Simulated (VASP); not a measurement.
Runs of VASP 6.6.1 on CO2. The structure is that of space group Pbca (No. 61), or close to it. The cells are those of the table. 

```csv
cell,gap on the mesh (eV),pressure (GPa),largest force (eV/Å)
"a = 6.106, b = 6.106, c = 6.725 Å, 12 atoms",6.17,-8.3,3.86
"a = 6.213, b = 6.213, c = 6.679 Å, 12 atoms",(a),-9.7,4.59
"a = 6.205, b = 6.205, c = 6.512 Å, 12 atoms",6.21,-8.0,3.72
"a = 6.408, b = 6.408, c = 6.106 Å, 12 atoms",6.21,-8.0,3.72
"a = 6.335, b = 6.335, c = 5.893 Å, 12 atoms",6.37,-4.3,1.87
"a = 5.941, b = 5.941, c = 6.702 Å, 12 atoms",6.32,-4.8,2.10
"a = 6.024, b = 6.024, c = 6.322 Å, 12 atoms",6.49,(c),0.68
"a = 6.373, b = 6.373, c = 5.649 Å, 12 atoms",(b),-2.4,0.98
```

Alike in all rows: task single point; level PBE; potentials or basis VASP PAW PBE potentials, release 64 (C, O); no spin polarisation; k mesh 4 × 4 × 4; cutoff (eV) 520; smearing gaussian 0.05 eV.

Question: Estimate the missing entries.

Answer: (a) 6.11; (b) 6.41; (c) -1.7.

Caveats: this functional lacks dispersion, which holds the molecules together, so the pressure and a relaxed volume are unreliable; the cell stands under tension (at least some runs); forces of over 1 eV/Å act on the atoms, so gaps and moduli don't describe the material at rest (at least some runs).

A k mesh can miss the band edges.

Run times: 8 timed runs behind this (PBE single point; inputs of 12 atoms) took 88 s to 5.2 min of wall time each (median 3.6 min), on one MPI rank of various AMD EPYC and Intel Xeon processors. Launch command: `mpirun -np 1 vasp_std > vasp.out`. The hosts were shared with other jobs, which can slow a run.
